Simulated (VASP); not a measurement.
**ScBiTe3: relaxation of cell and atoms with PBE**

Crystal: ScBiTe3.

```
Sc Bi Te
1.0
     4.41555    0.00000    0.00000
     0.00000    4.41555    0.00000
     0.00000    0.00000    8.75838
Sc Bi Te
1 1 3
Cartesian
  0.0000 0.0000 6.1366
  2.2078 2.2078 8.1619
  2.2078 0.0000 4.1443
  0.0000 2.2078 4.1443
  0.0000 0.0000 0.1768
```

The cell was generated, and may not be a known phase.

```
Program                : VASP 6.6.1
Task                   : relaxation of cell and atoms
Functional             : PBE
Potentials or basis    : VASP PAW PBE potentials, release 64 (Sc_sv, Bi_d, Te)
Cutoff                 : 600 eV
k mesh                 : 8 × 8 × 4
Occupations            : gaussian, width 0.1 eV
Spin                   : no spin polarisation
Dipole correction      : no
Further INCAR settings : ALGO = Normal; EDIFF = 1e-06; IBRION = 2; EDIFFG = -0.01; NSW = 100; ISIF = 3
```

```json
{"Relaxed volume": "34.56 Å³/atom", "Relaxed cell": "a = 4.442 Å, b = 4.442 Å, c = 8.759 Å, α = 90.00°, β = 90.00°, γ = 90.00°", "Space group after relaxing (to 0.1 Å)": "P4mm (No. 99)", "Energy gained by relaxing": "2.7 meV/atom", "Ionic steps": "12", "Pressure after relaxing": "0.0 GPa", "Largest force after relaxing": "0.006 eV/Å", "Band gap on the k mesh": "zero (bands 22 and 23 overlap by 1.59 eV)"}
```

Forces in eV/Å, atoms in the order of the input:
```
Sc   0.000  0.000  0.006
Bi   0.000  0.000 -0.001
Te   0.000  0.000 -0.004
Te   0.000  0.000 -0.004
Te   0.000  0.000  0.003
```

The path:
```tsv
step	energy change (eV)	largest force (eV/Å)	pressure (GPa)	volume (Å³)
1	0.0000	0.4123	0.44	170.76
2	-0.0101	0.2010	-0.19	173.11
3	-0.0102	0.1764	-0.26	173.42
4	-0.0129	0.0339	0.01	172.58
5	-0.0130	0.0336	0.03	172.49
6	-0.0130	0.0330	0.03	172.47
7	-0.0132	0.0312	0.03	172.58
8	-0.0132	0.0301	0.01	172.62
9	-0.0133	0.0235	-0.01	172.74
10	-0.0133	0.0109	-0.06	173.00
11	-0.0134	0.0062	-0.04	172.92
12	-0.0134	0.0065	0.00	172.82
```

Final structure:
```xyz
5
Lattice="4.4420 0.0000 0.0000 0.0000 4.4420 0.0000 0.0000 0.0000 8.7588" Properties=species:S:1:pos:R:3 pbc="T T T"
Sc    0.0000    0.0000    6.0941
Bi    2.2210    2.2210    8.1786
Te    2.2210    0.0000    4.1534
Te    4.4420    2.2210    4.1534
Te    0.0000    0.0000    0.1855
```

Levels at points of the mesh, in eV from the Fermi level:
```csv
k point,band 18,band 19,band 20,band 21,band 22,band 23,band 24,band 25,band 26
"(0.00, 0.00, 0.00)",-3.00,-2.46,-1.18,-0.48,1.09,1.09,1.42,1.54,2.34
"(0.50, 0.00, 0.00)",-2.03,-1.85,-1.76,-1.58,-1.39,-0.44,-0.37,-0.23,1.73
"(0.50, 0.50, 0.00)",-2.37,-2.24,-2.24,-0.90,0.99,0.99,1.14,1.80,1.88
"(0.00, 0.00, 0.50)",-2.99,-2.99,-1.20,-0.36,1.05,1.05,1.42,1.70,2.54
"(0.50, 0.00, 0.50)",-2.29,-2.02,-2.02,-1.53,-1.42,-0.45,-0.26,-0.07,1.79
"(0.50, 0.50, 0.50)",-2.20,-2.15,-2.15,-0.71,0.93,0.93,1.14,1.59,1.84
```

It took 10 min on 1 thread of Intel(R) Xeon(R) 6975P-C (Granite Rapids), with other jobs on the host, peak memory 0.49 GiB.

Caveat: spin-orbit coupling is left out, which moves the levels of the heavy elements; this functional lacks dispersion, which binds layers or chains, so the pressure and a relaxed spacing across them are unreliable.
